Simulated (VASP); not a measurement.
ZrS2: single point with PBE+D3(BJ)

System: ZrS2, a slab with vacuum.

```
S Zr
1.0
     0.00000    6.31930    0.00000
    -5.47267   -3.15965    0.00000
     0.00000    0.00000   25.82507
S Zr
6 3
Direct
  0.23810 0.04762 0.58001
  0.90476 0.38095 0.57959
  0.57143 0.71429 0.58585
  0.90410 0.71282 0.69614
  0.57289 0.04842 0.69614
  0.23729 0.38162 0.69614
  0.90782 0.04653 0.64035
  0.56728 0.37789 0.64035
  0.23918 0.71844 0.64035
```

```json
{
 "Program": "VASP 6.6.1",
 "Task": "single point",
 "Functional": "PBE",
 "Dispersion": "D3(BJ)",
 "Potentials or basis": "VASP PAW PBE potentials, release 64 (S, Zr_sv)",
 "Cutoff": "400 eV",
 "k mesh": "9 × 9 × 1",
 "Occupations": "gaussian, width 0.04 eV",
 "Spin": "no spin polarisation",
 "Dipole correction": "yes",
 "Further INCAR settings": "ALGO = Normal; EDIFF = 1e-06; NBANDS = 46; NELMDL = -8"
}
```

```
Largest force              : 0.973 eV/Å
Band gap on the k mesh     : 1.06 eV
Dispersion energy per atom : -0.245 eV
```

Forces on the atoms (eV/Å):
```
S    0.000  0.000  0.737
S    0.000  0.000  0.973
S    0.000  0.000 -0.361
S   -0.006  0.038  0.101
S   -0.030 -0.024  0.101
S    0.036 -0.014  0.101
Zr  -0.327 -0.178 -0.551
Zr   0.009  0.372 -0.551
Zr   0.318 -0.194 -0.551
```

Levels at points of the mesh, in eV from the valence-band top:
```
           k point  band 32  band 33  band 34  band 35  band 36  band 37  band 38  band 39  band 40  band 41
(0.00, 0.00, 0.00)    -1.60    -1.60    -0.91     0.00     0.00     1.66     1.66     2.44     2.44     2.47
```

It took 10 min on 1 thread of Intel(R) Xeon(R) 6975P-C (Granite Rapids), with other jobs on the host, peak memory 0.78 GiB.
